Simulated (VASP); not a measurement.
# Li2Pt: vibrations by perturbation theory with PBEsol

Li2Pt:

```
Li Pt
1.0
     4.16482    0.00000    0.00000
    -2.08241    3.60684    0.00000
     0.00000    0.00000    2.63578
Li Pt
2 1
Direct
  0.33333 0.66667 0.50000
  0.66667 0.33333 0.50000
  0.00000 0.00000 0.00000
```

```
Program                : VASP 6.6.1
Task                   : vibrations by perturbation theory
Functional             : PBEsol
Potentials or basis    : VASP PAW PBE potentials, release 64 (Li_sv, Pt)
Cutoff                 : 520 eV
k mesh                 : 12 × 12 × 16
Occupations            : fermi-dirac, width 0.15 eV
Spin                   : no spin polarisation
Dipole correction      : no
Further INCAR settings : ALGO = Normal; EDIFF = 1e-08; NBANDS = 15; IBRION = 8; NSW = 1
```

```
Highest phonon frequency at Γ : 497 cm⁻¹
Most unstable mode            : 49i cm⁻¹
```

Phonon frequencies in cm⁻¹ (negative: imaginary):
| q point | frequencies |
| --- | --- |
| (0.000, 0.000, 0.000) | -49 0 0 0 208 260 260 497 497 |

Run time: 21 min on 1 thread of AMD EPYC 9R14 (Zen 4) (shared host), peak memory 0.8 GiB.

Caveat: some modes are imaginary.
